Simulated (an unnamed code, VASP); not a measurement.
CuAu: VASP beside the unnamed code

```xyz
2
Lattice="1.4431 0.8331 4.2562 -1.4431 0.8331 4.2562 0.0000 -1.6663 4.2562" Properties=species:S:1:pos:R:3 pbc="T T T"
Au    0.0000    0.0000    0.0000
Cu    0.0000    0.0000    6.3843
```

Alike in both runs: task relaxation of cell and atoms; functional PBEsol; k mesh 11 × 11 × 11; occupations fermi-dirac, width 0.05 eV; no spin polarisation.

```csv
,VASP,unnamed code
version,VASP 6.6.1,unnamed code
potentials or method,"VASP PAW PBE potentials, release 64 (Au, Cu)",unnamed-code PAW
plane-wave cutoff (eV),600,420
valence electrons in the cell,22,38
```

|  | VASP | unnamed code | unnamed code less VASP |
| --- | --- | --- | --- |
| gap on the k mesh at the Fermi level, each at its own relaxed structure (eV) | none | none | - |
| relaxed volume (Å³/atom) | 14.49 | 14.48 | -0.011 |
| relaxed length of the cell vector where the two differ most in proportion (Å) | 4.583 | 4.578 | -0.0053 |

VASP's potentials were made for PBE, not for PBEsol. A gap of «none» marks a metal or a gap that the smearing closes. VASP's potentials hold 22 valence electrons a cell and the unnamed code's 38, so a difference there can come from the potentials and not from the codes.

Neither program's run includes spin-orbit coupling. Noted on the unnamed code's run: the plane-wave basis is chosen anew once the cell has moved, so the energies of steps on either side of that aren't comparable.

Run times:

|  | VASP | unnamed code |
| --- | --- | --- |
| wall time | not given | 24 s |
| run on | 1 core | 2 threads |
| processor | Intel Xeon Platinum 8259CL (Skylake/Cascade Lake) | Arm Neoverse V1 |
| launch command | `mpirun -np 1 vasp_std > vasp.out` | `dft run input.yaml --threads 2 --pin off --max-ram 5632MiB --backend cpu --events-out ev --progress --plain --runs-dir out` |

Each run was timed once on a host shared with other jobs, which can slow it. The unnamed code's time covers its whole relaxation, of 7 steps. The unnamed code was a development build. These times show the scale of the cost.
